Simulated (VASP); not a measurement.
A run of VASP 6.6.1:

The input INCAR:

```
SYSTEM = B17N15
  ALGO = Normal
  EDIFF = 1E-7
  EDIFFG = -0.03
  ENCUT = 520
  GGA = PE
  GGA_COMPAT = .False.
  IBRION = 2
  ISIF = 2
  ISMEAR = -1
  LASPH = .True.
  LCHARG = .False.
  LREAL = Auto
  LWAVE = .False.
  NELECT = 127.0
  NELM = 120
  NELMIN = 4
  NSW = 100
  PREC = Accurate
  SIGMA = 0.01
```

File KPOINTS:

```
Automatic mesh
0
Gamma
  1 1 1
  0.25 0.25 0.25
```

File POSCAR:

```
B17N15
1.0
   -3.6241103800      3.6241103800     -3.6241103800
    3.6241103800      3.6241103800      3.6241103800
    3.6241103800     -3.6241103800     -3.6241103800
B N
17 15
Direct
    0.0000000000      0.0000000000      0.0000000000
    0.0000000000      0.2500000000      0.7500000000
    0.0000000000      0.5000000000      0.5000000000
    0.0000000000      0.7500000000      0.2500000000
    0.2500000000      0.0000000000      0.7500000000
    0.2500000000      0.2500000000      0.5000000000
    0.2500000000      0.5000000000      0.2500000000
    0.2500000000      0.7500000000      0.0000000000
    0.5000000000      0.0000000000      0.5000000000
    0.5000000000      0.2500000000      0.2500000000
    0.5000000000      0.5000000000      0.0000000000
    0.5000000000      0.7500000000      0.7500000000
    0.7500000000      0.0000000000      0.2500000000
    0.7500000000      0.2500000000      0.0000000000
    0.7500000000      0.5000000000      0.7500000000
    0.7500000000      0.7500000000      0.5000000000
    0.5000000000      0.2500000000      0.5000000000
    0.0000000000      0.0000000000      0.2500000000
    0.0000000000      0.2500000000      0.0000000000
    0.0000000000      0.5000000000      0.7500000000
    0.0000000000      0.7500000000      0.5000000000
    0.2500000000      0.0000000000      0.0000000000
    0.2500000000      0.2500000000      0.7500000000
    0.2500000000      0.5000000000      0.5000000000
    0.2500000000      0.7500000000      0.2500000000
    0.5000000000      0.0000000000      0.7500000000
    0.5000000000      0.5000000000      0.2500000000
    0.5000000000      0.7500000000      0.0000000000
    0.7500000000      0.0000000000      0.5000000000
    0.7500000000      0.2500000000      0.2500000000
    0.7500000000      0.5000000000      0.0000000000
    0.7500000000      0.7500000000      0.7500000000
```

Potentials or basis: VASP PAW PBE potentials, release 64 (B, N).

Launch:

```sh
$ cat potpaw_PBE.64/B/POTCAR potpaw_PBE.64/N/POTCAR > POTCAR
$ mpirun -np 1 vasp_std > vasp.out
```

Hardware: 1 thread of Intel Xeon 8481C (shared host).

**Question.** How long does it take, and how much memory?

**Answer.** Wall time 4.8 min on 1 thread of Intel Xeon 8481C (shared host), peak memory 0.32 GiB. Counts: scf iterations 58, k points 1, ion steps 6.
